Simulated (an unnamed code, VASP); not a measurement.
# Two plane-wave programs on KCd2P2

INCAR

```
ALGO = Normal
EDIFF = 1E-7
EDIFFG = -0.04
ENCUT = 630
GGA = PE
GGA_COMPAT = F
IBRION = 2
ISIF = 3
ISMEAR = 0
LASPH = T
LCHARG = F
LREAL = F
LWAVE = F
NELM = 120
NELMIN = 4
NSW = 90
PREC = Accurate
SIGMA = 0.1
```

File KPOINTS:

```
k-points
0
Gamma
  6 6 4
```

The input POSCAR:

```
KCd2P2
1.0
    4.9393468135      0.0000000000      0.0000000000
   -2.4696734068      4.2775998186      0.0000000000
    0.0000000000      0.0000000000      6.5245887618
K Cd P
1 2 2
Direct
    0.6666666667      0.3333333333      0.0000000000
    0.6666666667      0.3333333333      0.5000000000
    0.3333333333      0.6666666667      0.0000000000
    0.0000000000      0.0000000000      0.6700004723
    0.0000000000      0.0000000000      0.3299995277
```

Input for the unnamed code:

```yaml
crystal:
  lattice:
    - [4.9393468135, 0.0, 0.0]
    - [-2.4696734068, 4.2775998186, 0.0]
    - [0.0, 0.0, 6.5245887618]
  atoms:
    - { symbol: K, position: [0.6666666667, 0.3333333333, 0.0] }
    - { symbol: Cd, position: [0.6666666667, 0.3333333333, 0.5] }
    - { symbol: Cd, position: [0.3333333333, 0.6666666667, 0.0] }
    - { symbol: P, position: [0.0, 0.0, 0.6700004723] }
    - { symbol: P, position: [0.0, 0.0, 0.3299995277] }
basis:
  ecutwfc: 420
kpoints:
  mp_grid: { grid: [6, 6, 4] }
hamiltonian:
  xc: pbe
scf:
  occupations: { method: gaussian, width: 0.1 }
  lower_state_search: "off"
output:
  forces: true
  stress: true
  eigenvalues: true
relax:
  adjacent_minimum: "off"
  f_tol: 0.04
  max_steps: 70
  cell: { stress_tol: 0.4 }
```

Alike in both runs: task relaxation of cell and atoms; functional PBE; k mesh 6 × 6 × 4; occupations gaussian, width 0.1 eV; no spin polarisation.

```csv
,VASP,unnamed code
version,VASP 6.6.1,unnamed code
potentials or method,"VASP PAW PBE potentials, release 64 (K_sv, Cd_sv_GW, P)","scalar-relativistic, plane waves, PAW"
plane-wave cutoff (eV),630,420
valence electrons in the cell,59,59
```

The unnamed code gave:

```
gap on the k mesh at the Fermi level, each at its own relaxed structure (eV)  : none
relaxed volume (Å³/atom)                                                      : 27.12
relaxed length of the cell vector where the two differ most in proportion (Å) : 6.285
```

Problem. Estimate VASP's values.

Solution. gap on the k mesh at the Fermi level, each at its own relaxed structure (eV): none; relaxed volume (Å³/atom): 27.20; relaxed length of the cell vector where the two differ most in proportion (Å): 6.295.

A gap of «none» marks a metal or a gap that the smearing closes.

Cost of the runs:

- unnamed code: 31 s of wall time on 1 thread of an Intel Xeon 6975P-C (Granite Rapids), started by `dft run input.yaml --threads 1 --pin off --max-ram 2560MiB --backend cpu --events-out ev --progress --plain --runs-dir out`.

Each run was timed once on a shared host, so it is rough. The unnamed code's time covers its whole relaxation, of 6 steps. The unnamed code was a development build. These times show the scale of the cost.
